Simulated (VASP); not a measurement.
Crystal: Li2IF.

```
F Li I
1.0
     3.88842    0.00000    0.00000
     0.00000    3.88842    0.00000
     0.00000    0.00000    5.17753
F Li I
1 2 1
Direct
  0.00000 0.00000 0.00000
  0.00000 0.00000 0.50000
  0.50000 0.50000 0.00000
  0.50000 0.50000 0.50000
```

Base run:

* Program: VASP 6.6.1
* Functional: PBE
* Potentials or basis: VASP PAW PBE potentials, release 64 (F, Li_sv, I)
* Cutoff: 750 eV
* k mesh: 4 × 4 × 4
* Occupations: gaussian, width 0.01 eV
* Spin: no spin polarisation

Its results: band gap on the k mesh 4.23 eV; pressure 0.4 GPa.

After a change of settings the same cell gave: band gap on the k mesh 3.95 eV; pressure -2.3 GPa. Which change was it?
A. functional from PBE to r2SCAN; cutoff from 750 eV to 830 eV
B. functional from PBE to LDA; potentials or basis from VASP PAW PBE potentials, release 64 (F, Li_sv, I) to VASP PAW LDA potentials, release 64 (F, Li_sv, I)
C. k mesh from 4 × 4 × 4 to 6 × 6 × 4

B.

Caveats: spin-orbit coupling is left out, which moves the levels of the heavy elements.

Timing: 4 timed runs behind this (inputs of 4 atoms) took 34 s to 3.7 min of wall time each, on one MPI rank of Intel Xeon (Emerald Rapids) or Intel Xeon 8481C. The hosts were shared with other jobs.
